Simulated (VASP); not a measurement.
Crystal: HfGa2Te3.

```xyz
6
Lattice="-2.8877 2.8877 5.4186 2.8877 -2.8877 5.4186 2.8877 2.8877 -5.4186" Properties=species:S:1:pos:R:3 pbc="T T T"
Hf    0.0000    0.0000    5.4186
Ga    0.0000    2.8877    2.7093
Ga    2.8877    0.0000    2.7093
Te    0.0000    2.8877    0.0000
Te    2.8877    0.0000    0.0000
Te    0.0000    0.0000    0.0000
```

The cell was generated, and may not be a known phase.

```yaml
Program: VASP 6.6.1
Task: relaxation of cell and atoms
Functional: PBE
Potentials_or_basis: VASP PAW PBE potentials, release 64 (Hf_pv, Ga_d, Te)
Cutoff: 600 eV
k_mesh: 4 × 4 × 4
Occupations: gaussian, width 0.1 eV
Spin: no spin polarisation
```

At the start: pressure 3.8 GPa; volume 30.12 Å³/atom.

**Question.** Where does the relaxation end?

**Answer.** Over 5 steps the energy falls by 105.3 meV/atom and the volume is 35.43 Å³/atom (+17.6 %); space group I4/mmm (No. 139, to 0.1 Å) before and after.

Step by step:
```
step  energy change (eV)  largest force (eV/Å)  pressure (GPa)  volume (Å³)
   1              0.0000                0.0000            3.83       180.74
   2             -0.4655                0.0000            0.70       200.06
   3             -0.5705                0.0000           -0.95       215.57
   4             -0.6275                0.0000            0.28       211.82
   5             -0.6318                0.0000           -0.03       212.60
```

Final structure:
```
CELL_PARAMETERS angstrom
-2.92029 2.92029 6.23241
2.92029 -2.92029 6.23241
2.92029 2.92029 -6.23241
ATOMIC_POSITIONS crystal
Hf 0.50000 0.50000 0.00000
Ga 0.75000 0.25000 0.50000
Ga 0.25000 0.75000 0.50000
Te 0.50000 0.00000 0.50000
Te 0.00000 0.50000 0.50000
Te 0.00000 0.00000 0.00000
```

Caveat: the volume moved by over 15 % at a fixed basis, so the end points are rough.

Timing: the PBE cell relaxation behind this (6 atoms in its input) needed 5 min of wall time on one MPI rank of Intel Xeon 6975P-C (Granite Rapids). Command: `mpirun -np 1 vasp_std > vasp.out`. The host was shared, so the time is rough.
